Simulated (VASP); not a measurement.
# SiSe: single point with PBE

SiSe:

```
CELL_PARAMETERS angstrom
3.59520 0.00000 0.00000
-1.79760 3.11353 0.00000
0.00000 0.00000 3.59873
ATOMIC_POSITIONS crystal
Si 0.66090 0.33920 0.49808
Se 0.00486 0.99729 0.00017
```

This cell differs from its parent crystal: atoms moved at random.

```yaml
Program: VASP 6.6.1
Task: single point
Functional: PBE
Potentials_or_basis: VASP PAW PBE potentials, release 64 (Si, Se)
Cutoff: 520 eV
k_mesh: 9 × 9 × 7
Occupations: fermi-dirac, width 0.05 eV
Spin: no spin polarisation
```

```json
{
  "Pressure": "0.4 GPa",
  "Largest force": "0.080 eV/Å",
  "Band gap on the k mesh": "zero (bands 5 and 6 overlap by 2.89 eV)"
}
```

Forces in eV/Å, atoms in the order of the input:
```
Si   0.068 -0.035 -0.025
Se  -0.068  0.035  0.025
```

Stress tensor (GPa, compression positive):
```
 0.15  0.06  0.03
 0.06  0.21 -0.01
 0.03 -0.01  0.98
```

Levels at points of the mesh, in eV from the Fermi level:
```csv
k point,band 1,band 2,band 3,band 4,band 5,band 6,band 7,band 8,band 9,band 10
"(0.00, 0.00, 0.00)",-15.33,-4.79,-3.76,-1.98,-1.72,2.61,3.00,3.42,6.67,7.93
```

It took 2.9 min on 1 thread of AMD EPYC 7R13, with other jobs on the host, peak memory 0.24 GiB.

Caveat: the cell differs from its parent crystal (atoms moved at random).
